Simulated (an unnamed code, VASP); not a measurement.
# Pb: VASP beside the unnamed code

Contents of INCAR:

```
SYSTEM = Pb
  PREC = Accurate
  ENCUT = 600
  EDIFF = 1E-7
  ISMEAR = 0
  SIGMA = 0.1
  LREAL = .False.
  LASPH = .True.
  NELM = 100
  ALGO = Normal
  ISIF = 3
  LWAVE = .False.
  LCHARG = .False.
  GGA = PE
  IBRION = 2
  NSW = 80
  EDIFFG = -0.05
```

KPOINTS

```
Automatic mesh
0
Gamma
  8 8 8
  0 0 0
```

The input POSCAR:

```
Pb
1.0
    0.0000000000      1.9818218788      1.9818218788
    1.9818218788      0.0000000000      1.9818218788
    1.9818218788      1.9818218788      0.0000000000
Pb
1
Direct
    0.0000000000      0.0000000000      0.0000000000
```

Input for the unnamed code:

```yaml
crystal:
  lattice:
    - [0.0, 1.9818218788, 1.9818218788]
    - [1.9818218788, 0.0, 1.9818218788]
    - [1.9818218788, 1.9818218788, 0.0]
  atoms:
    - { symbol: Pb, position: [0.0, 0.0, 0.0] }
basis:
  ecutwfc: 420
kpoints:
  mp_grid: { grid: [8, 8, 8] }
hamiltonian:
  xc: pbe
scf:
  occupations: { method: gaussian, width: 0.1 }
output:
  forces: true
  stress: true
  eigenvalues: true
relax:
  adjacent_minimum: "off"
  f_tol: 0.05
  max_steps: 60
  cell: { stress_tol: 0.5 }
```

Alike in both runs: task relaxation of cell and atoms; functional PBE; k mesh 8 × 8 × 8; occupations gaussian, width 0.1 eV; no spin polarisation.

|  | VASP | unnamed code |
| --- | --- | --- |
| version | VASP 6.6.1 | unnamed code |
| potentials or method | VASP PAW PBE potentials, release 64 (Pb_d) | scalar-relativistic, plane waves, PAW |
| plane-wave cutoff (eV) | 600 | 420 |
| valence electrons in the cell | 14 | 14 |

VASP gave:

```
gap on the k mesh at the Fermi level, each at its own relaxed structure (eV)  : none
relaxed volume (Å³/atom)                                                      : 31.93
relaxed length of the cell vector where the two differ most in proportion (Å) : 3.561
```

What did the unnamed code give for the same quantities?

gap on the k mesh at the Fermi level, each at its own relaxed structure (eV): none; relaxed volume (Å³/atom): 31.91; relaxed length of the cell vector where the two differ most in proportion (Å): 3.560.

A gap of «none» marks a metal or a gap that the smearing closes.

Neither program's run includes spin-orbit coupling. Noted on VASP's run: the volume moved by over 15 %.

Cost of the runs:

- unnamed code: 12 s of wall time on 1 thread of an Arm Neoverse N1, started by `dft run input.yaml --threads 1 --pin off --max-ram 1331MiB --backend cpu --events-out ev --progress --plain --runs-dir out`.

Each time is that of a single run on a shared host, so it is rough. The unnamed code's time covers its whole relaxation, of 11 steps. The unnamed code was a development build.
